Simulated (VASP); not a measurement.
# Nb (P6/mmm) in VASP: notebook, part 2 of 2

VASP 6.6.1. The steps go on from the part before.

### 3 Single point, revPBE (20.23 Å³/atom)

This run uses another cell than the first one, of 20.23 Å³/atom.

INCAR

```
SYSTEM = Nb
ALGO = Normal
EDIFF = 1E-7
ENCUT = 520
GGA = RE
ISIF = 2
ISMEAR = -1
LASPH = .TRUE.
LCHARG = .FALSE.
LREAL = .FALSE.
LWAVE = .FALSE.
NBANDS = 26
NELM = 100
PREC = Accurate
SIGMA = 0.1
```

KPOINTS

```
k-points
0
G
  9 9 13
  0 0 0
```

POSCAR

```
Nb
1.0
    5.0309789911      0.0000000000      0.0000000000
   -2.5154894956      4.3569556122      0.0000000000
    0.0000000000      0.0000000000      2.7691472265
Nb
3
Direct
    1.0000000000      1.0000000000      0.0000000000
    0.3333333333      0.6666666667      0.5000000000
    0.6666666667      0.3333333333      0.5000000000
```

Potentials or basis: VASP PAW PBE potentials, release 64 (Nb_sv).

Launch:

```
$ cat potpaw_PBE.64/Nb_sv/POTCAR > POTCAR
$ mpirun -np 1 vasp_std > vasp.out
```

OUTCAR:

```text
SYSTEM = Nb
   EDIFF = 1E-7
   ENCUT = 520
   GGA = RE
   ISIF = 2
   ISMEAR = -1
   LASPH = .TRUE.
   LREAL = .FALSE.
   NELM = 100
   PREC = Accurate

 ion  position               nearest neighbor table
   1  0.000  0.000  0.000-
   2  0.333  0.667  0.500-   3 2.90   3 2.90   3 2.90
   3  0.667  0.333  0.500-   2 2.90   2 2.90   2 2.90

  LATTYP: Found a hexagonal cell.
 ALAT       =     5.0309789911
 C/A-ratio  =     0.5504191593

[... 888 lines left out ...]

  FORCE on cell =-STRESS in cart. coord.  units (eV):
  Direction    XX          YY          ZZ          XY          YZ          ZX
  --------------------------------------------------------------------------------------
  -------------------------------------------------------------------------------------
  Total       -3.8002803     -3.8002803     -4.6020647      0.0000000      0.0000000      0.0000000
  in kB     -100.3100695   -100.3100695   -121.4735204      0.0000000      0.0000000      0.0000000
  external PRESSURE =    -107.3645531 kB  Pullay stress =       0.0000000 kB

 VOLUME and BASIS-vectors are now :
 -----------------------------------------------------------------------------
  energy-cutoff  :      520.00
  volume of cell :       60.70
      direct lattice vectors                 reciprocal lattice vectors
     5.030978991  0.000000000  0.000000000     0.198768471  0.114759030  0.000000000
    -2.515489496  4.356955612  0.000000000     0.000000000  0.229518060  0.000000000
     0.000000000  0.000000000  2.769147226     0.000000000  0.000000000  0.361122006

 POSITION                                       TOTAL-FORCE (eV/Angst)
 -----------------------------------------------------------------------------------
      0.00000      0.00000      0.00000         0.000000      0.000000      0.000000
     -0.00000      2.90464      1.38457         0.000000     -0.000000      0.000000
      2.51549      1.45232      1.38457        -0.000000      0.000000      0.000000
 -----------------------------------------------------------------------------------
    total drift:                                0.000000     -0.000000      0.000000

  FREE ENERGIE OF THE ION-ELECTRON SYSTEM (eV)
  ---------------------------------------------------
  free  energy   TOTEN  =       -28.7280489430 eV

  energy  without entropy=      -28.6128675329  energy(sigma->0) =      -28.67045824
```

OSZICAR:

```text
N       E                     dE             d eps       ncg     rms          rms(c)
DAV:   1     0.489653007092E+03    0.48965E+03   -0.21547E+04  4376   0.154E+03
DAV:   2     0.705825424476E+01   -0.48259E+03   -0.47510E+03  5034   0.630E+02
DAV:   3    -0.281499803213E+02   -0.35208E+02   -0.34176E+02  8526   0.122E+02
DAV:   4    -0.300759816257E+02   -0.19260E+01   -0.19018E+01  6816   0.248E+01
DAV:   5    -0.301775438769E+02   -0.10156E+00   -0.10125E+00  7486   0.593E+00    0.105E+01
DAV:   6    -0.288581515774E+02    0.13194E+01   -0.28602E+00  6474   0.141E+01    0.354E+00
DAV:   7    -0.287207942369E+02    0.13736E+00   -0.11703E+00  8312   0.841E+00    0.193E+00
DAV:   8    -0.287209803605E+02   -0.18612E-03   -0.15954E-01  7468   0.294E+00    0.149E+00
DAV:   9    -0.287287046580E+02   -0.77243E-02   -0.59671E-02  6352   0.225E+00    0.216E-01
DAV:  10    -0.287280363027E+02    0.66836E-03   -0.67358E-03  7106   0.716E-01    0.554E-02
DAV:  11    -0.287280501537E+02   -0.13851E-04   -0.39999E-04  7712   0.158E-01    0.232E-02
DAV:  12    -0.287280524411E+02   -0.22874E-05   -0.45537E-05  7658   0.572E-02    0.799E-03
DAV:  13    -0.287280496355E+02    0.28056E-05   -0.60532E-06  6648   0.282E-02    0.242E-03
DAV:  14    -0.287280491563E+02    0.47917E-06   -0.30015E-07  5446   0.528E-03    0.712E-04
DAV:  15    -0.287280489472E+02    0.20907E-06   -0.39482E-08  3560   0.229E-03    0.225E-04
DAV:  16    -0.287280489430E+02    0.42073E-08   -0.12974E-08  3304   0.103E-03
   1 F= -.28728049E+02 E0= -.28670458E+02  d E =-.115181E+00
```

It took 68 s on 1 thread of Intel Xeon 6975P-C (Granite Rapids), shared host; peak memory 0.25 GiB.

What came out:

| Property | Result |
| --- | --- |
| Free energy | -28.7280 eV |
| Pressure | -10.7 GPa |
| Band gap on the k mesh | zero (an odd number of electrons rules out a gap without spin polarisation) |

Stress tensor (GPa, compression positive):
```
-10.03   0.00   0.00
  0.00 -10.03   0.00
  0.00   0.00 -12.15
```

Levels at points of the mesh, in eV from the Fermi level:
```
           k point  band 18  band 19  band 20  band 21  band 22  band 23
(0.00, 0.00, 0.00)    -1.15    -1.15    -0.87     0.60     0.60     2.63
```

Caveat: the cell stands under tension; the PAW data sets were made with another functional, which shifts forces and pressure a little.

### 4 Single point, revPBE (20.98 Å³/atom)

This run uses another cell than the first one, of 20.98 Å³/atom.

INCAR

```
PREC     = Accurate       # precision mode
ENCUT    = 520            # plane-wave cutoff, eV
EDIFF    = 1E-6           # SCF threshold, eV
ISMEAR   = -1             # smearing method
SIGMA    = 0.1            # smearing width, eV
LREAL    = F              # projectors in reciprocal space
LASPH    = T              # aspherical terms in the spheres
NELM     = 60             # most SCF steps
ALGO     = Normal         # electronic algorithm
ISIF     = 2              # what is computed and relaxed
LWAVE    = F              # write WAVECAR
LCHARG   = F              # write CHGCAR
GGA      = RE             # functional
NBANDS   = 26             # bands
```

KPOINTS

```
regular mesh
0
Gamma
  9 9 13
```

POSCAR

```
Nb
1.0
    5.0923384407      0.0000000000      0.0000000000
   -2.5461692204      4.4100944543      0.0000000000
    0.0000000000      0.0000000000      2.8029206432
Nb
3
Direct
    1.0000000000      1.0000000000      0.0000000000
    0.3333333333      0.6666666667      0.5000000000
    0.6666666667      0.3333333333      0.5000000000
```

Launch:

```
$ cat potpaw_PBE.64/Nb_sv/POTCAR > POTCAR
$ mpirun -np 1 vasp_std > vasp.out
```

It took 77 s on 1 thread of Intel Xeon 6975P-C (Granite Rapids), shared host; peak memory 0.25 GiB.

The run converged. Its results:

| Property | Result |
| --- | --- |
| Free energy | -28.5506 eV |
| Pressure | -14.6 GPa |
| Band gap on the k mesh | zero (an odd number of electrons rules out a gap without spin polarisation) |

Stress tensor (GPa, compression positive):
```
-13.79   0.00   0.00
  0.00 -13.79   0.00
  0.00   0.00 -16.30
```

Levels at points of the mesh, in eV from the Fermi level:
```
           k point  band 17  band 18  band 19  band 20  band 21  band 22  band 23  band 24
(0.00, 0.00, 0.00)    -1.14    -1.12    -1.12    -0.84     0.58     0.58     2.53     2.53
```

Caveat: the cell stands under tension; the PAW data sets were made with another functional, which shifts forces and pressure a little.

### 5 Overview

```tsv
cell	gap on the mesh (eV)	pressure (GPa)
a = 4.968, b = 4.968, c = 2.735 Å, angles 90.0, 90.0, 120.0°, 3 atoms	none	-6.0
a = 5.031, b = 5.031, c = 2.769 Å, angles 90.0, 90.0, 120.0°, 3 atoms	none	-10.7
a = 5.092, b = 5.092, c = 2.803 Å, angles 90.0, 90.0, 120.0°, 3 atoms	none	-14.6
```

Alike in all rows: task single point; level revPBE; potentials or basis VASP PAW PBE potentials, release 64 (Nb_sv); no spin polarisation; k mesh 9 × 9 × 13; cutoff (eV) 520; smearing fermi-dirac 0.1 eV.

Caveats: the cell stands under tension; the PAW data sets were made with another functional, which shifts forces and pressure a little.

Absolute energies hang on the potentials; compare differences alone.
